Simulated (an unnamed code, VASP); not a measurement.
## One calculation of YTaP2, two programs

```
Y Ta P
1.0
     6.48267    0.00000    0.00000
     0.00000    3.68465    0.00000
    -0.05615    0.00000    6.54244
Y Ta P
2 2 4
Direct
  0.74152 0.75000 0.00686
  0.25848 0.25000 0.99314
  0.78819 0.75000 0.50309
  0.21181 0.25000 0.49691
  0.91440 0.25000 0.73911
  0.42206 0.75000 0.69961
  0.08560 0.75000 0.26089
  0.57794 0.25000 0.30039
```

Change from the starting cell: the structure that the rattled cell fell into.

Alike in both runs: functional PBE; k mesh 4 × 6 × 4; occupations gaussian, width 0.1 eV; no spin polarisation.

The unnamed code relaxed the structure, and its values are those at the end. VASP's run is a single point on that final structure, the one shown.

|  | VASP | unnamed code |
| --- | --- | --- |
| version | VASP 6.6.1 | unnamed code |
| potentials or method | VASP PAW PBE potentials, release 64 (Y_sv, Ta_pv, P), cutoff 520 eV | scalar-relativistic, plane waves, PAW |
| valence electrons in the cell | 64 | 68 |

```tsv
	VASP	unnamed code	unnamed code less VASP
gap on the k mesh at the Fermi level (eV)	none	none	-
pressure (GPa)	-0.1	0.0	+0.06
rms of the force components (eV/Å)	0.012	0.012	-0.0001
```

A gap of «none» marks a metal or a gap that the smearing closes. With one functional, cell and mesh, what is left measures potentials, basis and numerics. VASP's potentials hold 64 valence electrons a cell and the unnamed code's 68, so a difference there can come from the potentials and not from the codes.

Spin-orbit coupling is off throughout.

Cost of the runs:

|  | unnamed code | VASP |
| --- | --- | --- |
| wall time | 42 s | not given |
| run on | 1 thread | 1 core |
| processor | Arm Neoverse V1 | Intel Xeon 6975P-C (Granite Rapids) |
| launch command | `dft run input.yaml --threads 1 --pin off --max-ram 2048MiB --backend cpu --events-out ev --progress --plain --runs-dir out` | `mpirun -np 1 vasp_std > vasp.out` |

Each run was timed once on a host shared with other jobs, which can slow it. The unnamed code's time covers its whole relaxation, of 2 steps. The unnamed code was a development build. These times show the scale of the cost.
